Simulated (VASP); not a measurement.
Here is a VASP 6.6.1 calculation.

INCAR

```
SYSTEM = CoSi2
PREC = Accurate
ENCUT = 520
EDIFF = 1E-7
ISMEAR = 0
SIGMA = 0.15
LREAL = .FALSE.
LASPH = .TRUE.
NELM = 100
ALGO = Normal
ISIF = 2
LWAVE = .FALSE.
LCHARG = .FALSE.
GGA = PS
NBANDS = 16
```

Contents of KPOINTS:

```
regular mesh
0
G
  16 16 16
  0 0 0
```

POSCAR

```
CoSi2
1.0
    0.0000000000      2.6562539720      2.6562539720
    2.6562539720      0.0000000000      2.6562539720
    2.6562539720      2.6562539720      0.0000000000
Co Si
1 2
Direct
    0.0000000000      0.0000000000      0.0000000000
    0.2547058753      0.2452941247      0.2547058753
    0.7547058753      0.7452941247      0.7547058753
```

Potentials or basis: VASP PAW PBE potentials, release 64 (Co, Si).

Run with:

```console
$ cat potpaw_PBE.64/Co/POTCAR potpaw_PBE.64/Si/POTCAR > POTCAR
$ mpirun -np 1 vasp_std > vasp.out
```

Task: What does it give for the largest force?

Result: 0.315 eV/Å.

Task: What does it give for the pressure?

Result: 0.1 GPa.

Task: What does it give for the band gap on the k mesh?

Result: Zero (an odd number of electrons rules out a gap without spin polarisation).

Forces in eV/Å, atoms in the order of the input:
```
Co   0.000  0.315  0.000
Si   0.000 -0.158  0.000
Si   0.000 -0.158  0.000
```

Caveat: the cell differs from its parent crystal (all Si atoms moved +0.025 Å, as atom 2 along Cartesian [0 1 0]); the PAW data sets were made with another functional, which shifts forces and pressure a little; the run has no spin polarisation. Spin polarisation is off, so any magnetic state and its effect on volume and gap are missing.

Cost: the PBEsol single point behind this (3 atoms in its input) took 4.1 min of wall time on one MPI rank of Intel Xeon 8259CL. The host was shared with other jobs, which can slow a run.
